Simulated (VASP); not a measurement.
# AlFe3B (Pm-3m) in VASP: a series of runs, part 2 of 3

VASP 6.6.1. Earlier steps stand in the parts before.

**3. Single point, r2SCAN**

Contents of POSCAR:

```
AlFe3B
1.0
    3.8223220000      0.0000000000      0.0000000000
    0.0000000000      3.8223220000      0.0000000000
    0.0000000000      0.0000000000      3.8223220000
Al Fe B
1 3 1
Direct
    0.5000000000      0.5000000000      0.5000000000
    0.5000000000      0.0000000000      0.0000000000
    0.0000000000      0.5000000000      0.0000000000
    0.0000000000      0.0000000000      0.5000000000
    0.0000000000      0.0000000000      0.0000000000
```

Contents of INCAR.step1:

```
SYSTEM = AlFe3B
  PREC = Accurate
  ENCUT = 520
  ISMEAR = 0
  SIGMA = 0.1
  LREAL = .FALSE.
  LASPH = .TRUE.
  NELM = 60
  NBANDS = 23
  GGA = PE
  ALGO = Normal
  EDIFF = 1E-4
  LWAVE = .TRUE.
  LCHARG = .FALSE.
```

Contents of INCAR.step2:

```
SYSTEM = AlFe3B
  PREC = Accurate
  ENCUT = 520
  EDIFF = 1E-6
  ISMEAR = 0
  SIGMA = 0.1
  LREAL = .FALSE.
  LASPH = .TRUE.
  NELM = 60
  ALGO = Normal
  ISIF = 2
  LWAVE = .FALSE.
  LCHARG = .FALSE.
  METAGGA = R2SCAN
  LMIXTAU = .TRUE.
  NBANDS = 23
  ISTART = 1
```

Contents of KPOINTS:

```
Automatic mesh
0
G
  10 10 10
  0 0 0
```

Potentials or basis: VASP PAW PBE potentials, release 64 (Al, Fe, B).

Command:

```console
cat potpaw_PBE.64/Al/POTCAR potpaw_PBE.64/Fe/POTCAR potpaw_PBE.64/B/POTCAR > POTCAR
cp INCAR.step1 INCAR
mpirun -np 1 vasp_std > vasp.out
cp INCAR.step2 INCAR
mpirun -np 1 vasp_std > vasp.out
```

OUTCAR:

```text
SYSTEM = AlFe3B
   PREC = Accurate
   ENCUT = 520
   EDIFF = 1E-6
   ISMEAR = 0
   LREAL = .FALSE.
   LASPH = .TRUE.
   NELM = 60
   ISIF = 2
   METAGGA = R2SCAN
   ISTART = 1

 ion  position               nearest neighbor table
   1  0.500  0.500  0.500-   2 2.70   3 2.70   4 2.70   2 2.70   3 2.70   2 2.70   4 2.70   2 2.70
                             3 2.70   4 2.70   3 2.70   4 2.70
   2  0.500  0.000  0.000-   5 1.91   5 1.91   4 2.70   1 2.70   1 2.70   4 2.70   1 2.70   3 2.70
                             1 2.70   3 2.70   4 2.70   3 2.70   4 2.70   3 2.70
   3  0.000  0.500  0.000-   5 1.91   5 1.91   4 2.70   1 2.70   1 2.70   4 2.70   2 2.70   4 2.70
                             2 2.70   4 2.70   1 2.70   2 2.70   1 2.70   2 2.70
   4  0.000  0.000  0.500-   5 1.91   5 1.91   3 2.70   1 2.70   2 2.70   3 2.70   2 2.70   1 2.70
                             3 2.70   3 2.70   1 2.70   2 2.70   2 2.70   1 2.70
   5  0.000  0.000  0.000-   2 1.91   3 1.91   4 1.91   4 1.91   3 1.91   2 1.91

  LATTYP: Found a simple cubic cell.
 ALAT       =     3.8223220000

  Lattice vectors:

 A1 = (   3.8223220000,   0.0000000000,   0.0000000000)
 A2 = (   0.0000000000,   3.8223220000,   0.0000000000)
 A3 = (   0.0000000000,   0.0000000000,   3.8223220000)

Analysis of symmetry for initial positions (statically):
=====================================================================
 Subroutine PRICEL returns:
 Original cell was already a primitive cell.

 Routine SETGRP: Setting up the symmetry group for a
 simple cubic supercell.

 Subroutine GETGRP returns: Found 48 space group operations
 (whereof 48 operations were pure point group operations)
 out of a pool of 48 trial point group operations.

The static configuration has the point symmetry O_h .

Analysis of symmetry for dynamics (positions and initial velocities):
=====================================================================
 Subroutine PRICEL returns:
 Original cell was already a primitive cell.

 Routine SETGRP: Setting up the symmetry group for a
 simple cubic supercell.

 Subroutine GETGRP returns: Found 48 space group operations
 (whereof 48 operations were pure point group operations)
 out of a pool of 48 trial point group operations.

The dynamic configuration has the point symmetry O_h .

 Subroutine INISYM returns: Found 48 space group operations
 (whereof 48 operations are pure point group operations),
 and found     1 'primitive' translations

----------------------------------------------------------------------------------------

                                     Primitive cell

  volume of cell :      55.8447

  direct lattice vectors                    reciprocal lattice vectors
     3.822322000  0.000000000  0.000000000     0.261621077  0.000000000  0.000000000
     0.000000000  3.822322000  0.000000000     0.000000000  0.261621077  0.000000000
     0.000000000  0.000000000  3.822322000     0.000000000  0.000000000  0.261621077

  length of vectors
     3.822322000  3.822322000  3.822322000     0.261621077  0.261621077  0.261621077

  position of ions in fractional coordinates (direct lattice)
     0.500000000  0.500000000  0.500000000
     0.500000000  0.000000000  0.000000000
     0.000000000  0.500000000  0.000000000
     0.000000000  0.000000000  0.500000000
     0.000000000  0.000000000  0.000000000

  ion indices of the primitive-cell ions
[... 36 lines left out ...]
  0.100000  0.000000  0.000000      6.000000
  0.200000  0.000000  0.000000      6.000000
  0.300000  0.000000  0.000000      6.000000
  0.400000  0.000000  0.000000      6.000000
  0.500000  0.000000  0.000000      3.000000
[... 16 lines left out ...]
  0.200000  0.100000  0.100000     24.000000
  0.300000  0.100000  0.100000     24.000000
 [... further k-points ...]
   k-points           NKPTS =     56   k-points in BZ     NKDIM =     56   number of bands    NBANDS=     23
   number of dos      NEDOS =    301   number of ions     NIONS =      5
   total plane-waves  NPLWV =  21952
   dimension x,y,z NGX =    28 NGY =   28 NGZ =   28
   dimension x,y,z NGXF=    56 NGYF=   56 NGZF=   56
   ions per type =               1   3   1
   NGX,Y,Z   is equivalent  to a cutoff of  12.18, 12.18, 12.18 a.u.
   NGXF,Y,Z  is equivalent  to a cutoff of  24.36, 24.36, 24.36 a.u.
 SYSTEM =  AlFe3B
   PREC   = accura    normal or accurate (medium, high low for compatibility)
   ISTART =      1    job   : 0-new  1-cont  2-samecut
   ICHARG =      0    charge: 1-file 2-atom 10-const
   ISPIN  =      1    spin polarized calculation?
   LNONCOLLINEAR =      F non collinear calculations
   LSORBIT =      F    spin-orbit coupling
   LASPH  =      T    aspherical Exc in radial PAW
   ENCUT  =  520.0 eV  38.22 Ry    6.18 a.u.   7.11  7.11  7.11*2*pi/ulx,y,z
   NELM   =     60;   NELMIN=  2; NELMDL=  0     # of ELM steps
   EDIFF  = 0.1E-05   stopping-criterion for ELM
   LREAL  =      F    real-space projection
   EDIFFG = 0.1E-04   stopping-criterion for IOM
   NSW    =      0    number of steps for IOM
   IBRION =     -1    ionic relax: 0-MD 1-quasi-New 2-CG
   NFREE  =      0    steps in history (QN), initial steepest desc. (CG)
   ISIF   =      2    stress and relaxation
   ISYM   =      2    0-nonsym 1-usesym 2-fastsym
   POTIM  = 0.5000    time-step for ionic-motion
   TEBEG  =    0.0;   TEEND  =   0.0 temperature during run
   PSTRESS=    0.0 pullay stress
   NELECT =      30.0000    total number of electrons
   NUPDOWN=      -1.0000    fix difference up-down
   EMIN   =  10.00;   EMAX   =-10.00  energy-range for DOS
   EFERMI =   0.00;   METHOD = LEGACY
   ISMEAR =     0;   SIGMA  =   0.10  broadening in eV -4-tet -1-fermi 0-gaus
   EFERMI_NEDOS =   21; number of points for ismear=-14 and -15
   IALGO  =     38    algorithm
   IMIX   =      4    mixing-type and parameters
     AMIX     =   0.40;   BMIX     =  1.00
     AMIX_MAG =   1.60;   BMIX_MAG =  1.00
  volume/ion in A,a.u.               =      11.17        75.37
  Fermi-wavevector in a.u.,A,eV,Ry     =   1.330826  2.514897 24.097253  1.771098
  Thomas-Fermi vector in A             =   2.459884
   LORBIT       =      0    0 simple, 1 ext, 2 COOP (PROOUT), +10 PAW based schemes
   METAGGA = R2SCAN    functional components
   LHFCALC =     F    Hartree Fock is set to
   AEXX    =    0.0000 exact exchange contribution
   IVDW    =     0    specifies the selected vdW correction
   LEPSILON=     F    determine dielectric tensor
   LRPA    =     F    only Hartree local field effects (RPA)
 non-spin polarized calculation
 Gauss-broadening in eV      SIGMA  =   0.10
  energy-cutoff  :      520.00
  volume of cell :       55.84
 maximum number of plane-waves:      1517
   NGX = 15   NGY = 15   NGZ = 15

 number of electron      29.9999949 magnetization

 Free energy of the ion-electron system (eV)
  ---------------------------------------------------
  ext. energy  EPLUGINS =         0.00000000
  ---------------------------------------------------
  free energy    TOTEN  =       -55.74209530 eV

  energy without entropy =      -55.68646103  energy(sigma->0) =      -55.71427817

 E-fermi :   6.0809     XC(G=0): -13.2835

 val. band max:        6.0801260610   @ k =   0.5000   0.4000   0.0000
 cond. band min:       6.0822164892   @ k =   0.3000   0.3000   0.1000
 fundamental gap:      0.0020904282
 Fermi energy:         6.0808867170

 k-point     1 :       0.0000    0.0000    0.0000
  band No.  band energies     occupation
      1      -5.0246      2.00000
      2      -0.5458      2.00000
      3       3.4186      2.00000
      4       3.4186      2.00000
      5       3.4186      2.00000
      6       3.4869      2.00000
[... 613 lines left out ...]
     22      12.4035      0.00000
     23      12.6033      0.00000

 [... further k-points ...]

------------------------ aborting loop because EDIFF is reached ----------------------------------------

  FORCE on cell =-STRESS in cart. coord.  units (eV):
  Direction    XX          YY          ZZ          XY          YZ          ZX
  --------------------------------------------------------------------------------------
  -------------------------------------------------------------------------------------
  Total       -4.1799402     -4.1799402     -4.1799402      0.0000000     -0.0000000      0.0000000
  in kB     -119.9219941   -119.9219941   -119.9219941      0.0000000     -0.0000000      0.0000000
  external PRESSURE =    -119.9219941 kB  Pullay stress =       0.0000000 kB

 VOLUME and BASIS-vectors are now :
 -----------------------------------------------------------------------------
  energy-cutoff  :      520.00
  volume of cell :       55.84
      direct lattice vectors                 reciprocal lattice vectors
     3.822322000  0.000000000  0.000000000     0.261621077  0.000000000  0.000000000
     0.000000000  3.822322000  0.000000000     0.000000000  0.261621077  0.000000000
     0.000000000  0.000000000  3.822322000     0.000000000  0.000000000  0.261621077

 POSITION                                       TOTAL-FORCE (eV/Angst)
 -----------------------------------------------------------------------------------
      1.91116      1.91116      1.91116         0.000000      0.000000      0.000000
      1.91116      0.00000      0.00000         0.000000      0.000000      0.000000
      0.00000      1.91116      0.00000         0.000000      0.000000      0.000000
      0.00000      0.00000      1.91116         0.000000      0.000000      0.000000
      0.00000      0.00000      0.00000         0.000000      0.000000      0.000000
 -----------------------------------------------------------------------------------
    total drift:                               -0.000000      0.000000     -0.000000

  FREE ENERGIE OF THE ION-ELECTRON SYSTEM (eV)
  ---------------------------------------------------
  free  energy   TOTEN  =       -55.7420953005 eV

  energy  without entropy=      -55.6864610318  energy(sigma->0) =      -55.71427817
```

It took 2.1 min on 1 thread of Intel Xeon 6975P-C (Granite Rapids), shared host; peak memory 0.21 GiB.

What came out:

| Quantity | Value |
| --- | --- |
| Free energy | -55.7421 eV |
| Pressure | -12.0 GPa |
| Band gap on the k mesh | zero (bands 15 and 16 overlap by 0.19 eV) |

Caveat: the cell stands under tension; the PAW data sets were made with another functional, which shifts forces and pressure a little; the run has no spin polarisation.

**4. Relaxation of cell and atoms, PBE**

Contents of INCAR:

```
PREC = Accurate ; ENCUT = 600
EDIFF = 1E-6 ; ISMEAR = 0
SIGMA = 0.1 ; LREAL = F
LASPH = T ; NELM = 80
ALGO = Fast ; ISIF = 3
LWAVE = F ; LCHARG = F
GGA = PE ; IBRION = 2
NSW = 80 ; EDIFFG = -0.01
```

Contents of KPOINTS:

```
Automatic mesh
0
Gamma
  10 10 10
```

POSCAR is that of step 3.

Command:

```console
cat potpaw_PBE.64/Al/POTCAR potpaw_PBE.64/Fe/POTCAR potpaw_PBE.64/B/POTCAR > POTCAR
mpirun -np 1 vasp_std > vasp.out
```

It took 1.7 min on 1 thread of Intel Xeon 6975P-C (Granite Rapids), shared host; peak memory 0.24 GiB.

It converged, with:

```yaml
Free_energy: -35.4574 eV
Relaxed_volume: 10.81 Å³/atom
Relaxed_cell: a = 3.781 Å, b = 3.781 Å, c = 3.781 Å, α = 90.00°, β = 90.00°, γ = 90.00°
Space_group_after_relaxing_to_0.1_Å: Pm-3m (No. 221)
Energy_gained_by_relaxing: 7.6 meV/atom
Ionic_steps: 3
Pressure_after_relaxing: 0.0 GPa
Band_gap_on_the_k_mesh: zero (bands 15 and 16 overlap by 0.18 eV)
```

Step by step:
```tsv
step	energy change (eV)	largest force (eV/Å)	pressure (GPa)	volume (Å³)
1	0.0000	0.0000	-6.53	55.84
2	0.0026	0.0000	7.50	52.25
3	-0.0381	0.0000	0.00	54.04
```

Final structure:
```
Al Fe B
1.0
     3.78066    0.00000    0.00000
     0.00000    3.78066    0.00000
     0.00000    0.00000    3.78066
Al Fe B
1 3 1
Direct
  0.50000 0.50000 0.50000
  0.50000 0.00000 0.00000
  0.00000 0.50000 0.00000
  0.00000 0.00000 0.50000
  0.00000 0.00000 0.00000
```

Levels at points of the mesh, in eV from the Fermi level:
```tsv
k point	band 11	band 12	band 13	band 14	band 15	band 16	band 17	band 18	band 19
(0.00, 0.00, 0.00)	-0.41	-0.41	-0.41	-0.22	-0.22	0.81	0.87	0.87	0.87
(0.50, 0.00, 0.00)	-0.82	-0.80	-0.35	-0.35	-0.27	0.10	0.87	2.65	2.65
(0.50, 0.50, 0.00)	-1.07	-1.07	-0.56	-0.40	-0.14	0.06	0.27	1.37	1.37
(0.50, 0.50, 0.50)	-1.25	-1.17	-1.17	-1.17	-0.04	-0.04	0.73	0.73	0.73
```

Caveat: the run has no spin polarisation. Spin polarisation is off, so any magnetic state and its effect on volume and gap are missing.

(Continued in part 3 of 3.)
